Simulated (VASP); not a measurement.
# Sc in VASP: single point with PBE+D3(BJ)

Aim: the single point of Sc with PBE+D3(BJ).

Everything below comes from runs of VASP 6.6.1. Logs are shortened: lines on timing, memory, paths and dates and some standing lists are left out, and cuts for length are marked.

**1. The cell of the first run**

The cell holds a slab with vacuum, 4 atoms: a = 3.207 Å, b = 3.207 Å, c = 24.523 Å, α = 90.00°, β = 90.00°, γ = 120.00°.

**2. Single point, PBE+D3(BJ)**

Contents of INCAR:

```
SYSTEM = Sc
PREC = Accurate
ENCUT = 400
EDIFF = 1E-6
ISMEAR = 1
SIGMA = 0.1
LREAL = .FALSE.
LASPH = .TRUE.
NELM = 120
ALGO = Normal
ISIF = 2
LWAVE = .FALSE.
LCHARG = .TRUE.
LDIPOL = .TRUE.
IDIPOL = 3
DIPOL = 0.5 0.5 0.443
GGA = PE
IVDW = 12
LELF = .TRUE.
LVHAR = .TRUE.
LVACPOTAV = .TRUE.
NBANDS = 30
GGA_COMPAT = .FALSE.
NELMDL = -8
```

Contents of KPOINTS:

```
regular mesh
0
G
  18 18 1
  0 0 0
```

Contents of POSCAR:

```
Sc
1.0
    3.2065012523      0.0000000000      0.0000000000
   -1.6032506262      2.7769115417      0.0000000000
    0.0000000000      0.0000000000     24.5229907786
Sc
4
Direct
    0.6666666667      0.3333333333      0.2854464230
    0.3333333333      0.6666666667      0.3890902005
    0.6666666667      0.3333333333      0.4942074370
    0.3333333333      0.6666666667      0.6037420556
```

Potentials or basis: VASP PAW PBE potentials, release 64 (Sc_sv).

Run with:

```bash
cat potpaw_PBE.64/Sc_sv/POTCAR > POTCAR
mpirun -np 1 vasp_std > vasp.out
```

OUTCAR:

```text
SYSTEM = Sc
   PREC = Accurate
   ENCUT = 400
   EDIFF = 1E-6
   ISMEAR = 1
   LREAL = .FALSE.
   LASPH = .TRUE.
   NELM = 120
   ISIF = 2
   GGA = PE
   IVDW = 12
   NELMDL = -8
 IVDW          = 12

 ion  position               nearest neighbor table
   1  0.667  0.333  0.285-   2 3.14   2 3.14   2 3.14
   2  0.333  0.667  0.389-   1 3.14   1 3.14   1 3.14   3 3.17   3 3.17   3 3.17
   3  0.667  0.333  0.494-   2 3.17   2 3.17   2 3.17   4 3.26   4 3.26   4 3.26
   4  0.333  0.667  0.604-   3 3.26   3 3.26   3 3.26

  LATTYP: Found a hexagonal cell.
 ALAT       =     3.2065012523
 C/A-ratio  =     7.6478968349

  Lattice vectors:

 A1 = (   3.2065012523,   0.0000000000,   0.0000000000)
 A2 = (  -1.6032506262,   2.7769115417,   0.0000000000)
 A3 = (   0.0000000000,   0.0000000000,  24.5229907786)

Analysis of symmetry for initial positions (statically):
=====================================================================
 Subroutine PRICEL returns:
 Original cell was already a primitive cell.

 Routine SETGRP: Setting up the symmetry group for a
 hexagonal supercell.

 Subroutine GETGRP returns: Found  6 space group operations
 (whereof  6 operations were pure point group operations)
 out of a pool of 24 trial point group operations.

The static configuration has the point symmetry C_3v.

Analysis of symmetry for dynamics (positions and initial velocities):
=====================================================================
 Subroutine PRICEL returns:
 Original cell was already a primitive cell.

 Routine SETGRP: Setting up the symmetry group for a
 hexagonal supercell.

 Subroutine GETGRP returns: Found  6 space group operations
 (whereof  6 operations were pure point group operations)
 out of a pool of 24 trial point group operations.

The dynamic configuration has the point symmetry C_3v.

 Subroutine INISYM returns: Found  6 space group operations
 (whereof  6 operations are pure point group operations),
 and found     1 'primitive' translations

----------------------------------------------------------------------------------------

                                     Primitive cell

  volume of cell :     218.3569

  direct lattice vectors                    reciprocal lattice vectors
     3.206501252  0.000000000  0.000000000     0.311866399  0.180056150  0.000000000
    -1.603250626  2.776911542  0.000000000     0.000000000  0.360112299  0.000000000
     0.000000000  0.000000000 24.522990779     0.000000000  0.000000000  0.040778060

  length of vectors
     3.206501252  3.206501252 24.522990779     0.360112299  0.360112299  0.040778060

  position of ions in fractional coordinates (direct lattice)
     0.666666667  0.333333333  0.285446423
     0.333333333  0.666666667  0.389090201
     0.666666667  0.333333333  0.494207437
     0.333333333  0.666666667  0.603742056

  ion indices of the primitive-cell ions
   primitive index   ion index
                 1           1
                 2           2
                 3           3
                 4           4

----------------------------------------------------------------------------------------

 KPOINTS: regular mesh

Automatic generation of k-mesh.
 Grid dimensions read from file:
 generate k-points for:   18   18    1

 Generating k-lattice:

  Cartesian coordinates                     Fractional coordinates (reciprocal lattice)
     0.017325911  0.010003119  0.000000000     0.055555556  0.000000000  0.000000000
     0.000000000  0.020006239  0.000000000     0.000000000  0.055555556  0.000000000
     0.000000000  0.000000000  0.040778060     0.000000000  0.000000000  1.000000000

  Length of vectors
     0.020006239  0.020006239  0.040778060

  Shift w.r.t. Gamma in fractional coordinates (k-lattice)
     0.000000000  0.000000000  0.000000000

 Subroutine IBZKPT returns following result:
 ===========================================

 Found     37 irreducible k-points:

 Following reciprocal coordinates:
            Coordinates               Weight
  0.000000  0.000000  0.000000      1.000000
  0.055556  0.000000  0.000000      6.000000
  0.111111  0.000000  0.000000      6.000000
  0.166667 -0.000000  0.000000      6.000000
  0.222222  0.000000  0.000000      6.000000
  0.277778  0.000000  0.000000      6.000000
[... 16 lines left out ...]
  0.333333  0.111111  0.000000     12.000000
  0.388889  0.111111  0.000000     12.000000
 [... further k-points ...]
   k-points           NKPTS =     37   k-points in BZ     NKDIM =     37   number of bands    NBANDS=     30
   number of dos      NEDOS =    301   number of ions     NIONS =      4
   total plane-waves  NPLWV =  92160
   dimension x,y,z NGX =    24 NGY =   24 NGZ =  160
   dimension x,y,z NGXF=    48 NGYF=   48 NGZF=  320
   ions per type =               4
   NGX,Y,Z   is equivalent  to a cutoff of  12.44, 12.44, 10.85 a.u.
   NGXF,Y,Z  is equivalent  to a cutoff of  24.89, 24.89, 21.69 a.u.
 SYSTEM =  Sc
   PREC   = accura    normal or accurate (medium, high low for compatibility)
   ISTART =      0    job   : 0-new  1-cont  2-samecut
   ICHARG =      2    charge: 1-file 2-atom 10-const
   ISPIN  =      1    spin polarized calculation?
   LNONCOLLINEAR =      F non collinear calculations
   LSORBIT =      F    spin-orbit coupling
   LASPH  =      T    aspherical Exc in radial PAW
   ENCUT  =  400.0 eV  29.40 Ry    5.42 a.u.   5.23  5.23 39.99*2*pi/ulx,y,z
   NELM   =    120;   NELMIN=  2; NELMDL= -8     # of ELM steps
   EDIFF  = 0.1E-05   stopping-criterion for ELM
   LREAL  =      F    real-space projection
   EDIFFG = 0.1E-04   stopping-criterion for IOM
   NSW    =      0    number of steps for IOM
   IBRION =     -1    ionic relax: 0-MD 1-quasi-New 2-CG
   NFREE  =      0    steps in history (QN), initial steepest desc. (CG)
   ISIF   =      2    stress and relaxation
   ISYM   =      2    0-nonsym 1-usesym 2-fastsym
   POTIM  = 0.5000    time-step for ionic-motion
   TEBEG  =    0.0;   TEEND  =   0.0 temperature during run
   PSTRESS=    0.0 pullay stress
   NELECT =      44.0000    total number of electrons
   NUPDOWN=      -1.0000    fix difference up-down
   EMIN   =  10.00;   EMAX   =-10.00  energy-range for DOS
   EFERMI =   0.00;   METHOD = LEGACY
   ISMEAR =     1;   SIGMA  =   0.10  broadening in eV -4-tet -1-fermi 0-gaus
   EFERMI_NEDOS =   21; number of points for ismear=-14 and -15
   IALGO  =     38    algorithm
   IMIX   =      4    mixing-type and parameters
     AMIX     =   0.40;   BMIX     =  1.00
     AMIX_MAG =   1.60;   BMIX_MAG =  1.00
  volume/ion in A,a.u.               =      54.59       368.39
  Fermi-wavevector in a.u.,A,eV,Ry     =   0.959776  1.813715 12.533290  0.921171
  Thomas-Fermi vector in A             =   2.089002
   LORBIT       =      0    0 simple, 1 ext, 2 COOP (PROOUT), +10 PAW based schemes
   GGA     = PE    functional components
   LHFCALC =     F    Hartree Fock is set to
   AEXX    =    0.0000 exact exchange contribution
   IVDW    =    12    specifies the selected vdW correction
   LEPSILON=     F    determine dielectric tensor
   LRPA    =     F    only Hartree local field effects (RPA)
 non-spin polarized calculation
 Methfessel and Paxton  Order N= 1 SIGMA  =   0.10
  energy-cutoff  :      400.00
  volume of cell :      218.36
 maximum number of plane-waves:      4004
 NGX is ok and might be reduce to    24

 dipolmoment           0.000000      0.000000     -0.003436 electrons x Angstroem

 number of electron      43.9999985 magnetization

 dipolmoment           0.000000      0.000000      0.007727 electrons x Angstroem

 Free energy of the ion-electron system (eV)
  ---------------------------------------------------
  ext. energy  EPLUGINS =         0.00000000
  ---------------------------------------------------
  free energy    TOTEN  =       -23.43415428 eV

  energy without entropy =      -23.43108469  energy(sigma->0) =      -23.43313108

 E-fermi :  -0.1999     XC(G=0):  -5.1050

 val. band max:       -0.2029777308   @ k =   0.3333   0.3333   0.0000
 cond. band min:      -0.1955401925   @ k =   0.3333   0.1111   0.0000
 fundamental gap:      0.0074375383
 Fermi energy:        -0.1999149522

 k-point     1 :       0.0000    0.0000    0.0000
  band No.  band energies     occupation
      1     -49.9365      2.00000
      2     -49.8096      2.00000
      3     -49.4013      2.00000
      4     -49.2581      2.00000
      5     -28.6430      2.00000
      6     -28.5352      2.00000
[... 22 lines left out ...]
     29       1.3738     -0.00000
     30       1.5330     -0.00000

 k-point     2 :       0.0556    0.0000    0.0000
  band No.  band energies     occupation
      1     -49.9350      2.00000
      2     -49.8081      2.00000
      3     -49.3998      2.00000
      4     -49.2568      2.00000
      5     -28.6411      2.00000
      6     -28.5330      2.00000
[... 22 lines left out ...]
     29       1.4281     -0.00000
     30       1.4963     -0.00000

 k-point     3 :       0.1111    0.0000    0.0000
  band No.  band energies     occupation
      1     -49.9308      2.00000
      2     -49.8038      2.00000
      3     -49.3954      2.00000
      4     -49.2528      2.00000
      5     -28.6355      2.00000
      6     -28.5267      2.00000
[... 22 lines left out ...]
     29       1.5021     -0.00000
     30       1.5147     -0.00000

 k-point     4 :       0.1667   -0.0000    0.0000
  band No.  band energies     occupation
      1     -49.9243      2.00000
      2     -49.7971      2.00000
      3     -49.3885      2.00000
      4     -49.2467      2.00000
      5     -28.6271      2.00000
      6     -28.5173      2.00000
[... 22 lines left out ...]
     29       1.6546     -0.00000
     30       1.6632     -0.00000

 k-point     5 :       0.2222    0.0000    0.0000
  band No.  band energies     occupation
      1     -49.9163      2.00000
      2     -49.7889      2.00000
      3     -49.3800      2.00000
      4     -49.2392      2.00000
      5     -28.6169      2.00000
      6     -28.5088      2.00000
[... 22 lines left out ...]
     29       1.7549     -0.00000
     30       1.8194      0.00000
[... 526 lines left out ...]
     29       1.7303     -0.00000
     30       1.8884      0.00000

 k-point    22 :       0.2778    0.1111    0.0000
  band No.  band energies     occupation
      1     -49.8976      2.00000
      2     -49.7699      2.00000
      3     -49.3603      2.00000
      4     -49.2217      2.00000
      5     -28.6267      2.00000
      6     -28.5932      2.00000
[... 22 lines left out ...]
     29       1.5743     -0.00000
     30       1.8376      0.00000

 k-point    23 :       0.3333    0.1111    0.0000
  band No.  band energies     occupation
      1     -49.8914      2.00000
      2     -49.7635      2.00000
      3     -49.3537      2.00000
      4     -49.2159      2.00000
      5     -28.6665      2.00000
      6     -28.5862      2.00000
[... 22 lines left out ...]
     29       1.4383     -0.00000
     30       1.8107      0.00000

 k-point    24 :       0.3889    0.1111    0.0000
  band No.  band energies     occupation
      1     -49.8874      2.00000
      2     -49.7594      2.00000
      3     -49.3495      2.00000
      4     -49.2121      2.00000
      5     -28.6925      2.00000
      6     -28.5860      2.00000
[... 22 lines left out ...]
     29       1.3655     -0.00000
     30       1.8393      0.00000

 [... further k-points ...]

------------------------ aborting loop because EDIFF is reached ----------------------------------------

 Edisp (eV)   -1.26511

 E8    (eV) :    -0.6326

  FORCE on cell =-STRESS in cart. coord.  units (eV):
  Direction    XX          YY          ZZ          XY          YZ          ZX
  --------------------------------------------------------------------------------------
  -------------------------------------------------------------------------------------
  Total       0.27075     0.27075    -0.66857    -0.00000     0.00000     0.00000
  in kB       1.98663     1.98663    -4.90555    -0.00000     0.00000     0.00000
  external pressure =       -0.31 kB  Pullay stress =        0.00 kB

 VOLUME and BASIS-vectors are now :
 -----------------------------------------------------------------------------
  energy-cutoff  :      400.00
  volume of cell :      218.36
      direct lattice vectors                 reciprocal lattice vectors
     3.206501252  0.000000000  0.000000000     0.311866399  0.180056150  0.000000000
    -1.603250626  2.776911542  0.000000000     0.000000000  0.360112299  0.000000000
     0.000000000  0.000000000 24.522990779     0.000000000  0.000000000  0.040778060

 POSITION                                       TOTAL-FORCE (eV/Angst)
 -----------------------------------------------------------------------------------
      1.60325      0.92564      7.00000        -0.000000      0.000000      0.009424
     -0.00000      1.85127      9.54166         0.000000     -0.000000     -0.048513
      1.60325      0.92564     12.11944        -0.000000      0.000000      0.282036
     -0.00000      1.85127     14.80556         0.000000     -0.000000     -0.242948
 -----------------------------------------------------------------------------------
    total drift:                                0.000000      0.000000     -0.001218

  FREE ENERGIE OF THE ION-ELECTRON SYSTEM (eV)
  ---------------------------------------------------
  free  energy   TOTEN  =       -24.6992611361 eV

  energy  without entropy=      -24.6961915405  energy(sigma->0) =      -24.69823794

 vacuum level on the upper side and lower side of the slab         3.490         3.334
```

Wall time 5.7 min (1 thread of Intel Xeon 8481C, shared host); peak memory 0.35 GiB.

What came out:

```
Free energy                : -24.6993 eV
Largest force              : 0.282 eV/Å
Band gap on the k mesh     : zero (bands 22 and 23 overlap by 0.17 eV)
Dispersion energy per atom : -0.316 eV
```

Forces in eV/Å, atoms in the order of the input:
```
Sc   0.000  0.000  0.009
Sc   0.000  0.000 -0.049
Sc   0.000  0.000  0.282
Sc   0.000  0.000 -0.243
```

Levels at points of the mesh, in eV from the Fermi level:
| k point | band 19 | band 20 | band 21 | band 22 | band 23 | band 24 | band 25 | band 26 |
| --- | --- | --- | --- | --- | --- | --- | --- | --- |
| (0.00, 0.00, 0.00) | -3.22 | -2.16 | 0.03 | 0.07 | 0.50 | 0.92 | 1.46 | 1.46 |
| (0.50, 0.00, 0.00) | -1.30 | -1.17 | -0.60 | -0.25 | -0.09 | 0.50 | 0.63 | 1.25 |
